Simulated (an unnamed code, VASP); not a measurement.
# Sn: VASP beside the unnamed code

```
CELL_PARAMETERS angstrom
3.28644 0.00000 0.00000
-1.64322 2.84614 0.00000
0.00000 0.00000 5.46826
ATOMIC_POSITIONS crystal
Sn 0.33333 0.66667 0.25000
Sn 0.66667 0.33333 0.75000
```

Alike in both runs: task single point; functional LDA; k mesh 11 × 11 × 6; occupations fermi-dirac, width 0.1 eV; non-collinear spin, spin-orbit coupling.

```csv
,VASP,unnamed code
version,VASP 6.6.1,unnamed code
potentials or method,"VASP PAW LDA potentials, release 64 (Sn_d), cutoff 520 eV","plane waves (420 eV) with PAW, fully relativistic with spin-orbit coupling"
valence electrons in the cell,28,28
```

```tsv
	VASP	unnamed code	unnamed code less VASP
net moment per atom (μB)	0.00	0.00	0.000
```

LDA's correlation is that of Perdew and Zunger in VASP and of Perdew and Wang (1992) in the unnamed code.

Time and hardware:

- unnamed code: 12 s of wall time on 2 threads of an Intel Xeon Platinum 8488C (Sapphire Rapids).

Each time is that of a single run on a shared host, so it is rough. A run may also have computed things that aren't shown. The unnamed code was a development build. These times show the scale of the cost.
